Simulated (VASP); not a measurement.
# Ta2TlAg (I4/mcm) in VASP: single point with PBE

Aim: the single point of Ta2TlAg with PBE.

Program: VASP 6.6.1. These are calculated values, not measurements. Logs are shortened: lines on timing, memory, paths and dates and some standing lists are left out, and cuts for length are marked.

### Step 1. The cell of the first run

The structure is tetragonal, space group I4/mcm (No. 140). The conventional cell has a = 6.971 Å, b = 6.971 Å, c = 6.403 Å, α = 90.00°, β = 90.00°, γ = 90.00°. Ta (site symmetry m2m) has 2 Ag at 2.40 Å and 4 Tl at 3.01 Å within 3.2 Å. Tl (site symmetry 422) has 8 Ta at 3.01 Å and 2 Tl at 3.20 Å and 4 Ag at 3.49 Å within 4.0 Å. Ag (site symmetry -42m) has 4 Ta at 2.40 Å and 2 Ag at 3.20 Å within 3.3 Å.

### Step 2. Single point, PBE

Contents of INCAR:

```
PREC = Accurate ; ENCUT = 520
EDIFF = 1E-7 ; ISMEAR = -1
SIGMA = 0.1 ; LREAL = F
LASPH = T ; NELM = 100
ALGO = Normal ; ISIF = 2
LWAVE = F ; LCHARG = T
GGA = PE ; LELF = T
LVHAR = T ; NBANDS = 56
```

Contents of KPOINTS:

```
Automatic mesh
0
Gamma
  7 7 7
```

Contents of POSCAR:

```
Ta2TlAg
1.0
   -3.4855260000      3.4855260000      3.2013350000
    3.4855260000     -3.4855260000      3.2013350000
    3.4855260000      3.4855260000     -3.2013350000
Ta Tl Ag
4 2 2
Direct
    0.6820000000      0.1820000000      0.8640000000
    0.1820000000      0.3180000000      0.5000000000
    0.3180000000      0.8180000000      0.1360000000
    0.8180000000      0.6820000000      0.5000000000
    0.2500000000      0.2500000000      0.0000000000
    0.7500000000      0.7500000000      0.0000000000
    0.2500000000      0.7500000000      0.5000000000
    0.7500000000      0.2500000000      0.5000000000
```

Potentials or basis: VASP PAW PBE potentials, release 64 (Ta_pv, Tl_d, Ag).

Run with:

```console
> cat potpaw_PBE.64/Ta_pv/POTCAR potpaw_PBE.64/Tl_d/POTCAR potpaw_PBE.64/Ag/POTCAR > POTCAR
> mpirun -np 1 vasp_std > vasp.out
```

OUTCAR:

```text
PREC = Accurate
   ENCUT = 520
   EDIFF = 1E-7
   ISMEAR = -1
   LREAL = F
   LASPH = T
   NELM = 100
   ISIF = 2
   GGA = PE

 ion  position               nearest neighbor table
   1  0.682  0.182  0.864-   8 2.40   7 2.40   5 3.01   6 3.01   5 3.01   6 3.01   3 3.47   3 3.47
                             7 3.52   8 3.52   3 3.59
   2  0.182  0.318  0.500-   7 2.40   8 2.40   6 3.01   5 3.01   5 3.01   6 3.01   4 3.47   4 3.47
                             7 3.52   8 3.52   4 3.59
   3  0.318  0.818  0.136-   7 2.40   8 2.40   5 3.01   6 3.01   5 3.01   6 3.01   1 3.47   1 3.47
                             8 3.52   7 3.52   1 3.59
   4  0.818  0.682  0.500-   7 2.40   8 2.40   5 3.01   6 3.01   6 3.01   5 3.01   2 3.47   2 3.47
                             7 3.52   8 3.52   2 3.59
   5  0.250  0.250  0.000-   3 3.01   1 3.01   2 3.01   2 3.01   4 3.01   4 3.01   3 3.01   1 3.01
                             6 3.20   6 3.20   7 3.49   7 3.49   8 3.49   8 3.49
   6  0.750  0.750  0.000-   3 3.01   1 3.01   4 3.01   4 3.01   2 3.01   2 3.01   1 3.01   3 3.01
                             5 3.20   5 3.20   8 3.49   7 3.49   7 3.49   8 3.49
   7  0.250  0.750  0.500-   3 2.40   1 2.40   2 2.40   4 2.40   8 3.20   8 3.20   5 3.49   5 3.49
                             6 3.49   6 3.49   4 3.52   2 3.52   1 3.52   3 3.52
   8  0.750  0.250  0.500-   1 2.40   3 2.40   2 2.40   4 2.40   7 3.20   7 3.20   5 3.49   6 3.49
                             5 3.49   6 3.49   4 3.52   2 3.52   3 3.52   1 3.52

  LATTYP: Found a body centered tetragonal cell.
 ALAT       =     6.9710520000
 C/A-ratio  =     0.9184653909

  Lattice vectors:

 A1 = (  -3.4855260000,   3.4855260000,   3.2013350000)
 A2 = (   3.4855260000,  -3.4855260000,   3.2013350000)
 A3 = (   3.4855260000,   3.4855260000,  -3.2013350000)

Analysis of symmetry for initial positions (statically):
=====================================================================
 Subroutine PRICEL returns:
 Original cell was already a primitive cell.

 Routine SETGRP: Setting up the symmetry group for a
 body centered tetragonal supercell.

 Subroutine GETGRP returns: Found 16 space group operations
 (whereof  8 operations were pure point group operations)
 out of a pool of 16 trial point group operations.

The static configuration has the point symmetry C_4h.
 The point group associated with its full space group is D_4h.

Analysis of symmetry for dynamics (positions and initial velocities):
=====================================================================
 Subroutine PRICEL returns:
 Original cell was already a primitive cell.

 Routine SETGRP: Setting up the symmetry group for a
 body centered tetragonal supercell.

 Subroutine GETGRP returns: Found 16 space group operations
 (whereof  8 operations were pure point group operations)
 out of a pool of 16 trial point group operations.

The dynamic configuration has the point symmetry C_4h.
 The point group associated with its full space group is D_4h.

 Subroutine INISYM returns: Found 16 space group operations
 (whereof  8 operations are pure point group operations),
 and found     1 'primitive' translations

----------------------------------------------------------------------------------------

                                     Primitive cell

  volume of cell :     155.5707

  direct lattice vectors                    reciprocal lattice vectors
    -3.485526000  3.485526000  3.201335000     0.000000000  0.143450372  0.156184842
     3.485526000 -3.485526000  3.201335000     0.143450372  0.000000000  0.156184842
     3.485526000  3.485526000 -3.201335000     0.143450372  0.143450372  0.000000000

  length of vectors
     5.877612506  5.877612506  5.877612506     0.212065353  0.212065353  0.202869461

  position of ions in fractional coordinates (direct lattice)
     0.682000000  0.182000000  0.864000000
     0.182000000  0.318000000  0.500000000
     0.318000000  0.818000000  0.136000000
     0.818000000  0.682000000  0.500000000
     0.250000000  0.250000000  0.000000000
     0.750000000  0.750000000  0.000000000
     0.250000000  0.750000000  0.500000000
     0.750000000  0.250000000  0.500000000

  ion indices of the primitive-cell ions
   primitive index   ion index
                 1           1
                 2           2
                 3           3
                 4           4
                 5           5
                 6           6
                 7           7
                 8           8

----------------------------------------------------------------------------------------

 KPOINTS: Automatic mesh

Automatic generation of k-mesh.
 Grid dimensions read from file:
 generate k-points for:    7    7    7

 Generating k-lattice:

  Cartesian coordinates                     Fractional coordinates (reciprocal lattice)
     0.000000000  0.020492910  0.022312120     0.142857143 -0.000000000  0.000000000
     0.020492910  0.000000000  0.022312120    -0.000000000  0.142857143  0.000000000
     0.020492910  0.020492910  0.000000000     0.000000000  0.000000000  0.142857143

  Length of vectors
     0.030295050  0.030295050  0.028981352

  Shift w.r.t. Gamma in fractional coordinates (k-lattice)
     0.000000000  0.000000000  0.000000000

 Subroutine IBZKPT returns following result:
 ===========================================

 Found     40 irreducible k-points:

 Following reciprocal coordinates:
            Coordinates               Weight
  0.000000  0.000000  0.000000      1.000000
  0.142857 -0.000000  0.000000      8.000000
  0.285714 -0.000000  0.000000      8.000000
  0.428571 -0.000000  0.000000      8.000000
  0.142857  0.142857  0.000000      8.000000
  0.285714  0.142857  0.000000     16.000000
[... 16 lines left out ...]
 -0.142857  0.285714  0.142857      8.000000
 -0.428571  0.428571  0.142857      8.000000
 [... further k-points ...]
   k-points           NKPTS =     40   k-points in BZ     NKDIM =     40   number of bands    NBANDS=     56
   number of dos      NEDOS =    301   number of ions     NIONS =      8
   total plane-waves  NPLWV = 110592
   dimension x,y,z NGX =    48 NGY =   48 NGZ =   48
   dimension x,y,z NGXF=    96 NGYF=   96 NGZF=   96
   ions per type =               4   2   2
   NGX,Y,Z   is equivalent  to a cutoff of  13.58, 13.58, 13.58 a.u.
   NGXF,Y,Z  is equivalent  to a cutoff of  27.15, 27.15, 27.15 a.u.
 SYSTEM =  unknown system
   PREC   = accura    normal or accurate (medium, high low for compatibility)
   ISTART =      0    job   : 0-new  1-cont  2-samecut
   ICHARG =      2    charge: 1-file 2-atom 10-const
   ISPIN  =      1    spin polarized calculation?
   LNONCOLLINEAR =      F non collinear calculations
   LSORBIT =      F    spin-orbit coupling
   LASPH  =      T    aspherical Exc in radial PAW
   ENCUT  =  520.0 eV  38.22 Ry    6.18 a.u.  10.93 10.93 10.93*2*pi/ulx,y,z
   NELM   =    100;   NELMIN=  2; NELMDL= -5     # of ELM steps
   EDIFF  = 0.1E-06   stopping-criterion for ELM
   LREAL  =      F    real-space projection
   EDIFFG = 0.1E-05   stopping-criterion for IOM
   NSW    =      0    number of steps for IOM
   IBRION =     -1    ionic relax: 0-MD 1-quasi-New 2-CG
   NFREE  =      0    steps in history (QN), initial steepest desc. (CG)
   ISIF   =      2    stress and relaxation
   ISYM   =      2    0-nonsym 1-usesym 2-fastsym
   POTIM  = 0.5000    time-step for ionic-motion
   TEBEG  =    0.0;   TEEND  =   0.0 temperature during run
   PSTRESS=    0.0 pullay stress
   NELECT =      92.0000    total number of electrons
   NUPDOWN=      -1.0000    fix difference up-down
   EMIN   =  10.00;   EMAX   =-10.00  energy-range for DOS
   EFERMI =   0.00;   METHOD = LEGACY
   ISMEAR =    -1;   SIGMA  =   0.10  broadening in eV -4-tet -1-fermi 0-gaus
   EFERMI_NEDOS =   21; number of points for ismear=-14 and -15
   IALGO  =     38    algorithm
   IMIX   =      4    mixing-type and parameters
     AMIX     =   0.40;   BMIX     =  1.00
     AMIX_MAG =   1.60;   BMIX_MAG =  1.00
  volume/ion in A,a.u.               =      19.45       131.23
  Fermi-wavevector in a.u.,A,eV,Ry     =   1.374131  2.596731 25.691016  1.888236
  Thomas-Fermi vector in A             =   2.499585
   LORBIT       =      0    0 simple, 1 ext, 2 COOP (PROOUT), +10 PAW based schemes
   GGA     = PE    functional components
   LHFCALC =     F    Hartree Fock is set to
   AEXX    =    0.0000 exact exchange contribution
   IVDW    =     0    specifies the selected vdW correction
   LEPSILON=     F    determine dielectric tensor
   LRPA    =     F    only Hartree local field effects (RPA)
 non-spin polarized calculation
  energy-cutoff  :      520.00
  volume of cell :      155.57
 maximum number of plane-waves:      4210
 NGX is ok and might be reduce to    48

 number of electron      92.0000002 magnetization

 Free energy of the ion-electron system (eV)
  ---------------------------------------------------
  ext. energy  EPLUGINS =         0.00000000
  ---------------------------------------------------
  free energy    TOTEN  =       -46.27505751 eV

  energy without entropy =      -46.08788834  energy(sigma->0) =      -46.18147292

 E-fermi :   7.7526     XC(G=0): -12.0407

 val. band max:        7.7470513326   @ k =  -0.4286   0.4286   0.2857
 cond. band min:       7.7576881678   @ k =  -0.2857   0.2857   0.1429
 fundamental gap:      0.0106368352
 Fermi energy:         7.7526280830

 k-point     1 :       0.0000    0.0000    0.0000
  band No.  band energies     occupation
      1     -27.5309      2.00000
      2     -27.5309      2.00000
      3     -27.4777      2.00000
      4     -27.4524      2.00000
      5     -27.4524      2.00000
      6     -27.4496      2.00000
[... 48 lines left out ...]
     55      10.3722      0.00000
     56      10.4513      0.00000

 k-point     2 :       0.1429   -0.0000    0.0000
  band No.  band energies     occupation
      1     -27.5286      2.00000
      2     -27.5269      2.00000
      3     -27.4841      2.00000
      4     -27.4594      2.00000
      5     -27.4504      2.00000
      6     -27.4462      2.00000
[... 1291 lines left out ...]
  band No.  band energies     occupation
      1     -27.5448      2.00000
      2     -27.5278      2.00000
      3     -27.4821      2.00000
      4     -27.4590      2.00000
      5     -27.4427      2.00000
      6     -27.4416      2.00000
[... 48 lines left out ...]
     55      10.1480      0.00000
     56      10.3399      0.00000

 [... further k-points ...]

------------------------ aborting loop because EDIFF is reached ----------------------------------------

  FORCE on cell =-STRESS in cart. coord.  units (eV):
  Direction    XX          YY          ZZ          XY          YZ          ZX
  --------------------------------------------------------------------------------------
  -------------------------------------------------------------------------------------
  Total       10.2128701     10.2128701     22.4853917      0.0000000     -0.0000000      0.0000000
  in kB      105.1793844    105.1793844    231.5705210      0.0000000     -0.0000000      0.0000000
  external PRESSURE =     147.3097633 kB  Pullay stress =       0.0000000 kB

 VOLUME and BASIS-vectors are now :
 -----------------------------------------------------------------------------
  energy-cutoff  :      520.00
  volume of cell :      155.57
      direct lattice vectors                 reciprocal lattice vectors
    -3.485526000  3.485526000  3.201335000     0.000000000  0.143450372  0.156184842
     3.485526000 -3.485526000  3.201335000     0.143450372  0.000000000  0.156184842
     3.485526000  3.485526000 -3.201335000     0.143450372  0.143450372  0.000000000

 POSITION                                       TOTAL-FORCE (eV/Angst)
 -----------------------------------------------------------------------------------
      1.26873      4.75426      0.00000         3.869631      3.869631     -0.000000
      2.21679      1.26873      0.00000        -3.869631      3.869631      0.000000
      2.21679     -1.26873      3.20133        -3.869631     -3.869631      0.000000
      1.26873      2.21679      3.20134         3.869631     -3.869631      0.000000
      0.00000      0.00000      1.60067         0.000000      0.000000      0.000000
      0.00000      0.00000      4.80200         0.000000      0.000000      0.000000
      3.48553      0.00000      1.60067         0.000000     -0.000000      0.000000
      0.00000      3.48553      1.60067         0.000000     -0.000000      0.000000
 -----------------------------------------------------------------------------------
    total drift:                               -0.000000      0.000000     -0.000000

  FREE ENERGIE OF THE ION-ELECTRON SYSTEM (eV)
  ---------------------------------------------------
  free  energy   TOTEN  =       -46.2750575081 eV

  energy  without entropy=      -46.0878883398  energy(sigma->0) =      -46.18147292
```

Wall time 6.4 min (1 thread of Intel Xeon (Emerald Rapids), shared host); peak memory 0.51 GiB.

Results:

```
Free energy            : -46.2751 eV
Pressure               : 14.7 GPa
Largest force          : 5.472 eV/Å
Band gap on the k mesh : zero (bands 46 and 47 overlap by 0.56 eV)
```

Forces in eV/Å, atoms in the order of the input:
```
Ta   3.870  3.870  0.000
Ta  -3.870  3.870  0.000
Ta  -3.870 -3.870  0.000
Ta   3.870 -3.870  0.000
Tl   0.000  0.000  0.000
Tl   0.000  0.000  0.000
Ag   0.000  0.000  0.000
Ag   0.000  0.000  0.000
```

Caveat: the stress differs along the axes, from 11 to 23 GPa; spin-orbit coupling is left out, which moves the levels of the heavy elements; forces of over 1 eV/Å act on the atoms, so gaps and moduli don't describe the material at rest.
